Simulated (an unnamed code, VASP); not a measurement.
## Two plane-wave programs on K2Ge

Contents of INCAR:

```
SYSTEM = K2Ge
ALGO = All ; EDIFF = 1E-6
ENCUT = 620 ; GGA = PE
GGA_COMPAT = .False. ; ISEARCH = 1
ISIF = 2 ; ISMEAR = 0
KPAR = 4 ; LASPH = .True.
LCHARG = .False. ; LREAL = .False.
LWAVE = .False. ; NBANDS = 23
NELM = 300 ; PREC = Accurate
SIGMA = 0.1
```

File KPOINTS:

```
k-points
0
Gamma
  6 6 4
  0 0 0
```

File POSCAR:

```
K2Ge
1.0
    4.7326787300      0.0000000000      0.0000000000
   -2.3663393700      4.0986200100      0.0000000000
    0.0000000000      0.0000000000      4.7468917600
K Ge
2 1
Direct
    0.6666666700      0.3333333300      0.5000000000
    0.3333333300      0.6666666700      0.5000000000
    0.0000000000      0.0000000000      0.0000000000
```

Input for the unnamed code:

```yaml
crystal:
  lattice:
    - [4.73267873, 0.0, 0.0]
    - [-2.36633937, 4.09862001, 0.0]
    - [0.0, 0.0, 4.74689176]
  atoms:
    - { symbol: K, position: [0.66666667, 0.33333333, 0.5] }
    - { symbol: K, position: [0.33333333, 0.66666667, 0.5] }
    - { symbol: Ge, position: [0.0, 0.0, 0.0] }
basis:
  ecutwfc: 420
kpoints:
  mp_grid: { grid: [6, 6, 4] }
hamiltonian:
  xc: pbe
scf:
  occupations: { method: gaussian, width: 0.1 }
  lower_state_search: "off"
output:
  forces: true
  stress: true
  eigenvalues: true
```

Change from the starting cell: species swapped into the GdSi2 type (P6/mmm, No. 191).

Alike in both runs: task single point; functional PBE; k mesh 6 × 6 × 4; occupations gaussian, width 0.1 eV; no spin polarisation.

```csv
,VASP,unnamed code
version,VASP 6.6.1,unnamed code
potentials or method,"VASP PAW PBE potentials, release 64 (K_sv, Ge_d)","scalar-relativistic, plane waves, PAW"
plane-wave cutoff (eV),620,420
valence electrons in the cell,32,32
```

```tsv
	VASP	unnamed code	unnamed code less VASP
gap on the k mesh at the Fermi level (eV)	none	none	-
pressure (GPa)	3.7	3.6	-0.15
traceless stress, the component that is largest in VASP (GPa)	-8.03	-7.92	+0.112
```

A gap of «none» marks a metal or a gap that the smearing closes.

How long it took:

- unnamed code: 2.2 s of wall time on 1 thread of an Arm Neoverse V1, started by `dft run input.yaml --threads 1 --pin off --max-ram 2560MiB --backend cpu --events-out ev --progress --plain --runs-dir out`.

Each time is that of a single run on a host shared with other jobs, which can slow it. A run may also have computed things that aren't shown. The unnamed code was a development build.
